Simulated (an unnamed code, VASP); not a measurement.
# Two plane-wave programs on AgCl

```
Ag Cl
1.0
     0.00000    2.80602    2.80602
     2.80602    0.00000    2.80602
     2.80602    2.80602    0.00000
Ag Cl
1 1
Direct
  0.47755 0.52245 0.53742
  0.06832 0.93168 0.88614
```

Change from the starting cell: mode 4 frozen in at -0.511 Å and mode 5 at -0.128 Å (largest displacements).

Alike in both runs: task single point; functional PBE; k mesh 8 × 8 × 8; occupations gaussian, width 0.05 eV; no spin polarisation.

|  | VASP | unnamed code |
| --- | --- | --- |
| version | VASP 6.6.1 | unnamed code |
| potentials or method | VASP PAW PBE potentials, release 64 (Ag, Cl) | scalar-relativistic, plane waves, PAW |
| plane-wave cutoff (eV) | 520 | 420 |
| valence electrons in the cell | 18 | 26 |

The unnamed code gave:

* gap on the k mesh at the Fermi level (eV): 1.18
* least direct gap on the mesh (eV): 1.56
* pressure (GPa): 11.0
* traceless stress, the component that is largest in VASP (GPa): 19.86
* rms of the force components (eV/Å): 2.152

What did VASP give for the same quantities?

gap on the k mesh at the Fermi level (eV): 1.18; least direct gap on the mesh (eV): 1.56; pressure (GPa): 10.8; traceless stress, the component that is largest in VASP (GPa): 19.66; rms of the force components (eV/Å): 2.128.

Atom by atom the forces differ by 0.024 eV/Å (rms over components). VASP's potentials hold 18 valence electrons a cell and the unnamed code's 26, so a difference there can come from the potentials and not from the codes.

How long it took:

|  | VASP | unnamed code |
| --- | --- | --- |
| wall time | not given | 8.8 s |
| run on | 1 core | 1 thread |
| processor | Intel Xeon 6975P-C (Granite Rapids) | Arm Neoverse V1 |
| launch command | `mpirun -np 1 vasp_std > vasp.out` | `dft run input.yaml --threads 1 --pin off --max-ram 2048MiB --backend cpu --events-out ev --progress --plain --runs-dir out` |

Each run was timed once on a shared host, so it is rough. A run may also have computed things that aren't shown. The unnamed code was a development build.
